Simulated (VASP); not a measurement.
# Sn2Ge (P-3m1) in VASP: a series of runs

The runs below take Sn2Ge through single point, with PBE.

Everything below comes from runs of VASP 6.6.1. Logs are shortened: lines on timing, memory, paths and dates and some standing lists are left out, and cuts for length are marked.

**1. The cell of the first run**

Symmetry: P-3m1, No. 164, trigonal system. The conventional cell has a = 4.526 Å, b = 4.526 Å, c = 11.039 Å, α = 90.00°, β = 90.00°, γ = 120.00°. Sn (site symmetry 3m) has 4 Sn at 2.83 to 2.85 Å within 3.7 Å. Sn (site symmetry 3m) has 1 Ge at 2.70 Å and 3 Sn at 2.83 Å within 3.6 Å. Within 3.5 Å of Ge (site symmetry 3m) lie 3 Ge at 2.68 Å and 1 Sn at 2.70 Å.

**2. Single point, PBE**

Contents of INCAR:

```
  PREC = Accurate
  ENCUT = 500
  EDIFF = 1E-6
  ISMEAR = 0
  SIGMA = 0.2
  LREAL = False
  LASPH = True
  NELM = 120
  ALGO = Normal
  ISIF = 2
  LWAVE = False
  LCHARG = False
  GGA = PE
  NBANDS = 51
  GGA_COMPAT = False
```

Contents of KPOINTS:

```
Automatic mesh
0
Gamma
  4 4 2
```

Contents of POSCAR:

```
Sn2Ge
1.0
    4.5260582594      0.0000000000      0.0000000000
   -2.2630291297      3.9196814317      0.0000000000
    0.0000000000      0.0000000000     11.0392408596
Sn Ge
4 2
Direct
    0.0000000000      0.0000000000      0.8710067871
    0.3333333333      0.6666666667      0.7727460766
    0.0000000000      0.0000000000      0.1289932129
    0.6666666667      0.3333333333      0.2272539234
    0.3333333333      0.6666666667      0.5278947691
    0.6666666667      0.3333333333      0.4721052309
```

Potentials or basis: VASP PAW PBE potentials, release 64 (Sn_d, Ge_d).

The run is started by

```bash
> cat potpaw_PBE.64/Sn_d/POTCAR potpaw_PBE.64/Ge_d/POTCAR > POTCAR
> mpirun -np 1 vasp_std > vasp.out
```

OUTCAR:

```text
PREC = Accurate
   ENCUT = 500
   EDIFF = 1E-6
   ISMEAR = 0
   LREAL = False
   LASPH = True
   NELM = 120
   ISIF = 2
   GGA = PE

 ion  position               nearest neighbor table
   1  0.000  0.000  0.871-   2 2.83   2 2.83   2 2.83   3 2.85
   2  0.333  0.667  0.773-   5 2.70   1 2.83   1 2.83   1 2.83
   3  0.000  0.000  0.129-   4 2.83   4 2.83   4 2.83   1 2.85
   4  0.667  0.333  0.227-   6 2.70   3 2.83   3 2.83   3 2.83
   5  0.333  0.667  0.528-   6 2.68   6 2.68   6 2.68   2 2.70
   6  0.667  0.333  0.472-   5 2.68   5 2.68   5 2.68   4 2.70

  LATTYP: Found a hexagonal cell.
 ALAT       =     4.5260582594
 C/A-ratio  =     2.4390408225

  Lattice vectors:

 A1 = (   4.5260582594,   0.0000000000,   0.0000000000)
 A2 = (  -2.2630291297,   3.9196814317,   0.0000000000)
 A3 = (   0.0000000000,   0.0000000000,  11.0392408596)

Analysis of symmetry for initial positions (statically):
=====================================================================
 Subroutine PRICEL returns:
 Original cell was already a primitive cell.

 Routine SETGRP: Setting up the symmetry group for a
 hexagonal supercell.

 Subroutine GETGRP returns: Found 12 space group operations
 (whereof 12 operations were pure point group operations)
 out of a pool of 24 trial point group operations.

The static configuration has the point symmetry D_3d.

Analysis of symmetry for dynamics (positions and initial velocities):
=====================================================================
 Subroutine PRICEL returns:
 Original cell was already a primitive cell.

 Routine SETGRP: Setting up the symmetry group for a
 hexagonal supercell.

 Subroutine GETGRP returns: Found 12 space group operations
 (whereof 12 operations were pure point group operations)
 out of a pool of 24 trial point group operations.

The dynamic configuration has the point symmetry D_3d.

 Subroutine INISYM returns: Found 12 space group operations
 (whereof 12 operations are pure point group operations),
 and found     1 'primitive' translations

----------------------------------------------------------------------------------------

                                     Primitive cell

  volume of cell :     195.8439

  direct lattice vectors                    reciprocal lattice vectors
     4.526058259  0.000000000  0.000000000     0.220942803  0.127561387  0.000000000
    -2.263029130  3.919681432  0.000000000     0.000000000  0.255122774  0.000000000
     0.000000000  0.000000000 11.039240860     0.000000000  0.000000000  0.090585939

  length of vectors
     4.526058259  4.526058259 11.039240860     0.255122774  0.255122774  0.090585939

  position of ions in fractional coordinates (direct lattice)
     0.000000000  0.000000000  0.871006787
     0.333333333  0.666666667  0.772746077
     0.000000000  0.000000000  0.128993213
     0.666666667  0.333333333  0.227253923
     0.333333333  0.666666667  0.527894769
     0.666666667  0.333333333  0.472105231

  ion indices of the primitive-cell ions
   primitive index   ion index
                 1           1
                 2           2
                 3           3
                 4           4
                 5           5
                 6           6

----------------------------------------------------------------------------------------

 KPOINTS: Automatic mesh

Automatic generation of k-mesh.
 Grid dimensions read from file:
 generate k-points for:    4    4    2

 Generating k-lattice:

  Cartesian coordinates                     Fractional coordinates (reciprocal lattice)
     0.055235701  0.031890347  0.000000000     0.250000000  0.000000000  0.000000000
     0.000000000  0.063780693  0.000000000     0.000000000  0.250000000  0.000000000
     0.000000000  0.000000000  0.045292970     0.000000000  0.000000000  0.500000000

  Length of vectors
     0.063780693  0.063780693  0.045292970

  Shift w.r.t. Gamma in fractional coordinates (k-lattice)
     0.000000000  0.000000000  0.000000000

 Subroutine IBZKPT returns following result:
 ===========================================

 Found      8 irreducible k-points:

 Following reciprocal coordinates:
            Coordinates               Weight
  0.000000  0.000000  0.000000      1.000000
  0.250000  0.000000  0.000000      6.000000
  0.500000  0.000000  0.000000      3.000000
  0.250000  0.250000  0.000000      6.000000
  0.000000  0.000000  0.500000      1.000000
  0.250000  0.000000  0.500000      6.000000
  0.500000  0.000000  0.500000      3.000000
  0.250000  0.250000  0.500000      6.000000
   k-points           NKPTS =      8   k-points in BZ     NKDIM =      8   number of bands    NBANDS=     51
   number of dos      NEDOS =    301   number of ions     NIONS =      6
   total plane-waves  NPLWV = 108864
   dimension x,y,z NGX =    36 NGY =   36 NGZ =   84
   dimension x,y,z NGXF=    72 NGYF=   72 NGZF=  168
   ions per type =               4   2
   NGX,Y,Z   is equivalent  to a cutoff of  13.22, 13.22, 12.65 a.u.
   NGXF,Y,Z  is equivalent  to a cutoff of  26.45, 26.45, 25.30 a.u.
 SYSTEM =  unknown system
   PREC   = accura    normal or accurate (medium, high low for compatibility)
   ISTART =      0    job   : 0-new  1-cont  2-samecut
   ICHARG =      2    charge: 1-file 2-atom 10-const
   ISPIN  =      1    spin polarized calculation?
   LNONCOLLINEAR =      F non collinear calculations
   LSORBIT =      F    spin-orbit coupling
   LASPH  =      T    aspherical Exc in radial PAW
   ENCUT  =  500.0 eV  36.75 Ry    6.06 a.u.   8.25  8.25 20.13*2*pi/ulx,y,z
   NELM   =    120;   NELMIN=  2; NELMDL= -5     # of ELM steps
   EDIFF  = 0.1E-05   stopping-criterion for ELM
   LREAL  =      F    real-space projection
   EDIFFG = 0.1E-04   stopping-criterion for IOM
   NSW    =      0    number of steps for IOM
   IBRION =     -1    ionic relax: 0-MD 1-quasi-New 2-CG
   NFREE  =      0    steps in history (QN), initial steepest desc. (CG)
   ISIF   =      2    stress and relaxation
   ISYM   =      2    0-nonsym 1-usesym 2-fastsym
   POTIM  = 0.5000    time-step for ionic-motion
   TEBEG  =    0.0;   TEEND  =   0.0 temperature during run
   PSTRESS=    0.0 pullay stress
   NELECT =      84.0000    total number of electrons
   NUPDOWN=      -1.0000    fix difference up-down
   EMIN   =  10.00;   EMAX   =-10.00  energy-range for DOS
   EFERMI =   0.00;   METHOD = LEGACY
   ISMEAR =     0;   SIGMA  =   0.20  broadening in eV -4-tet -1-fermi 0-gaus
   EFERMI_NEDOS =   21; number of points for ismear=-14 and -15
   IALGO  =     38    algorithm
   IMIX   =      4    mixing-type and parameters
     AMIX     =   0.40;   BMIX     =  1.00
     AMIX_MAG =   1.60;   BMIX_MAG =  1.00
  volume/ion in A,a.u.               =      32.64       220.27
  Fermi-wavevector in a.u.,A,eV,Ry     =   1.234614  2.333082 20.738978  1.524272
  Thomas-Fermi vector in A             =   2.369297
   LORBIT       =      0    0 simple, 1 ext, 2 COOP (PROOUT), +10 PAW based schemes
   GGA     = PE    functional components
   LHFCALC =     F    Hartree Fock is set to
   AEXX    =    0.0000 exact exchange contribution
   IVDW    =     0    specifies the selected vdW correction
   LEPSILON=     F    determine dielectric tensor
   LRPA    =     F    only Hartree local field effects (RPA)
 non-spin polarized calculation
 Gauss-broadening in eV      SIGMA  =   0.20
  energy-cutoff  :      500.00
  volume of cell :      195.84
 maximum number of plane-waves:      5008
 NGX is ok and might be reduce to    36

 number of electron      84.0000023 magnetization

 Free energy of the ion-electron system (eV)
  ---------------------------------------------------
  ext. energy  EPLUGINS =         0.00000000
  ---------------------------------------------------
  free energy    TOTEN  =       -23.73634812 eV

  energy without entropy =      -23.71658732  energy(sigma->0) =      -23.72646772

 E-fermi :   4.6135     XC(G=0):  -8.8356

 val. band max:        4.4682004770   @ k =   0.5000   0.0000   0.5000
 cond. band min:       4.7074321087   @ k =   0.0000   0.0000   0.5000
 fundamental gap:      0.2392316317
 Fermi energy:         4.6135219679

 k-point     1 :       0.0000    0.0000    0.0000
  band No.  band energies     occupation
      1     -20.0260      2.00000
      2     -20.0260      2.00000
      3     -20.0114      2.00000
      4     -20.0026      2.00000
      5     -20.0026      2.00000
      6     -19.9610      2.00000
[... 43 lines left out ...]
     50       7.9021      0.00000
     51       8.2262      0.00000

 k-point     2 :       0.2500    0.0000    0.0000
  band No.  band energies     occupation
      1     -20.0385      2.00000
      2     -20.0367      2.00000
      3     -20.0190      2.00000
      4     -19.9933      2.00000
      5     -19.9893      2.00000
      6     -19.9568      2.00000
[... 43 lines left out ...]
     50       8.7738      0.00000
     51       9.0421      0.00000

 k-point     3 :       0.5000    0.0000    0.0000
  band No.  band energies     occupation
      1     -20.0463      2.00000
      2     -20.0419      2.00000
      3     -20.0256      2.00000
      4     -19.9905      2.00000
      5     -19.9836      2.00000
      6     -19.9602      2.00000
[... 43 lines left out ...]
     50       9.0673      0.00000
     51      10.0862      0.00000

 k-point     4 :       0.2500    0.2500    0.0000
  band No.  band energies     occupation
      1     -20.0559      2.00000
      2     -20.0328      2.00000
      3     -20.0251      2.00000
      4     -19.9901      2.00000
      5     -19.9721      2.00000
      6     -19.9662      2.00000
[... 43 lines left out ...]
     50       9.2124      0.00000
     51       9.3624      0.00000

 k-point     5 :       0.0000    0.0000    0.5000
  band No.  band energies     occupation
      1     -20.0260      2.00000
      2     -20.0260      2.00000
      3     -20.0114      2.00000
      4     -20.0026      2.00000
      5     -20.0026      2.00000
      6     -19.9610      2.00000
[... 43 lines left out ...]
     50       7.6729      0.00000
     51       8.1244      0.00000

 k-point     6 :       0.2500    0.0000    0.5000
  band No.  band energies     occupation
      1     -20.0385      2.00000
      2     -20.0367      2.00000
      3     -20.0190      2.00000
      4     -19.9933      2.00000
      5     -19.9893      2.00000
      6     -19.9568      2.00000
[... 43 lines left out ...]
     50       9.3397      0.00000
     51       9.3777      0.00000

 k-point     7 :       0.5000    0.0000    0.5000
  band No.  band energies     occupation
      1     -20.0463      2.00000
      2     -20.0419      2.00000
      3     -20.0256      2.00000
      4     -19.9905      2.00000
      5     -19.9836      2.00000
      6     -19.9602      2.00000
[... 43 lines left out ...]
     50      10.2512      0.00000
     51      10.5776      0.00000

 k-point     8 :       0.2500    0.2500    0.5000
  band No.  band energies     occupation
      1     -20.0559      2.00000
      2     -20.0328      2.00000
      3     -20.0251      2.00000
      4     -19.9901      2.00000
      5     -19.9721      2.00000
      6     -19.9662      2.00000
[... 43 lines left out ...]
     50       8.7713      0.00000
     51       9.1927      0.00000

------------------------ aborting loop because EDIFF is reached ----------------------------------------

  FORCE on cell =-STRESS in cart. coord.  units (eV):
  Direction    XX          YY          ZZ          XY          YZ          ZX
  --------------------------------------------------------------------------------------
  -------------------------------------------------------------------------------------
  Total       -0.0771880     -0.0771880      0.1262309     -0.0000000     -0.0000000     -0.0000000
  in kB       -0.6314668     -0.6314668      1.0326811     -0.0000000     -0.0000000     -0.0000000
  external PRESSURE =      -0.0767508 kB  Pullay stress =       0.0000000 kB

 VOLUME and BASIS-vectors are now :
 -----------------------------------------------------------------------------
  energy-cutoff  :      500.00
  volume of cell :      195.84
      direct lattice vectors                 reciprocal lattice vectors
     4.526058259  0.000000000  0.000000000     0.220942803  0.127561387  0.000000000
    -2.263029130  3.919681432  0.000000000     0.000000000  0.255122774  0.000000000
     0.000000000  0.000000000 11.039240860     0.000000000  0.000000000  0.090585939

 POSITION                                       TOTAL-FORCE (eV/Angst)
 -----------------------------------------------------------------------------------
      0.00000      0.00000      9.61525        -0.000000      0.000000     -0.042618
     -0.00000      2.61312      8.53053         0.000000      0.000000      0.004873
      0.00000      0.00000      1.42399         0.000000     -0.000000      0.042618
      2.26303      1.30656      2.50871         0.000000     -0.000000     -0.004873
     -0.00000      2.61312      5.82756        -0.000000      0.000000      0.017384
      2.26303      1.30656      5.21168         0.000000      0.000000     -0.017384
 -----------------------------------------------------------------------------------
    total drift:                                0.000000     -0.000000      0.000000

  FREE ENERGIE OF THE ION-ELECTRON SYSTEM (eV)
  ---------------------------------------------------
  free  energy   TOTEN  =       -23.7363481222 eV

  energy  without entropy=      -23.7165873234  energy(sigma->0) =      -23.72646772
```

It took 1.8 min on 1 thread of Intel Xeon 8481C, shared host; peak memory 0.33 GiB.

Results:

```
Free energy            : -23.7363 eV
Pressure               : 0.0 GPa
Largest force          : 0.043 eV/Å
Band gap on the k mesh : zero (bands 42 and 43 overlap by 0.36 eV)
```

Forces in eV/Å, atoms in the order of the input:
```
Sn   0.000  0.000 -0.043
Sn   0.000  0.000  0.005
Sn   0.000  0.000  0.043
Sn   0.000  0.000 -0.005
Ge   0.000  0.000  0.017
Ge   0.000  0.000 -0.017
```

Caveat: the k points lie up to 0.40 Å⁻¹ apart; semilocal functionals underestimate gaps, and a narrow one can read as zero; spin-orbit coupling is left out, which moves the levels of the heavy elements.

**3. Single point, PBE**

Contents of INCAR:

```
PREC = Accurate
ENCUT = 500
EDIFF = 1E-6
ISMEAR = 0
SIGMA = 0.2
LREAL = False
LASPH = True
NELM = 120
ALGO = Normal
ISIF = 2
LWAVE = False
LCHARG = False
GGA = PE
NBANDS = 28
GGA_COMPAT = False
```

Contents of KPOINTS:

```
regular mesh
0
Gamma
  6 6 4
```

Contents of POSCAR:

```
Sn2Ge
1.0
    4.2083532332     -0.0000000031      0.0000000000
   -2.1041766139      3.6445408096      0.0000000000
    0.0000000000      0.0000000000      5.1662690485
Sn Ge
2 1
Direct
    0.3333333333      0.6666666667      0.2897334260
    0.6666666667      0.3333333333      0.7102665740
    0.0000000000      0.0000000000      0.0000000000
```

Potentials or basis: VASP PAW PBE potentials, release 64 (Sn_d, Ge_d).

The run is started by

```bash
> cat potpaw_PBE.64/Sn_d/POTCAR potpaw_PBE.64/Ge_d/POTCAR > POTCAR
> mpirun -np 1 vasp_std > vasp.out
```

It used 27 s of CPU time on 1 thread of Intel(R) Xeon(R) Processor (Emerald Rapids) (shared host).

The run converged. Its results:

```yaml
Free_energy: -11.8796 eV
Pressure: 0.1 GPa
Largest_force: 0.018 eV/Å
Band_gap_on_the_k_mesh: zero (bands 21 and 22 overlap by 1.94 eV)
```

Forces on the atoms (eV/Å):
```
Sn   0.000  0.000  0.018
Sn   0.000  0.000 -0.018
Ge   0.000  0.000  0.000
```

Stress tensor (GPa, compression positive):
```
 0.14  0.00  0.00
 0.00  0.14  0.00
 0.00  0.00 -0.07
```

Levels at points of the mesh, in eV from the Fermi level:
```tsv
k point	band 19	band 20	band 21	band 22	band 23	band 24
(0.00, 0.00, 0.00)	-0.09	-0.09	0.89	0.89	0.97	2.56
(0.50, 0.00, 0.00)	-2.36	-2.17	-1.87	-0.99	2.41	3.37
(0.00, 0.00, 0.50)	-0.11	-0.11	0.36	2.18	2.18	3.01
(0.50, 0.00, 0.50)	-4.63	-1.47	-0.32	0.16	0.37	4.82
```

Caveat: spin-orbit coupling is left out, which moves the levels of the heavy elements.

The gap in the log of VASP goes by the Fermi energy; the results here count the filled bands.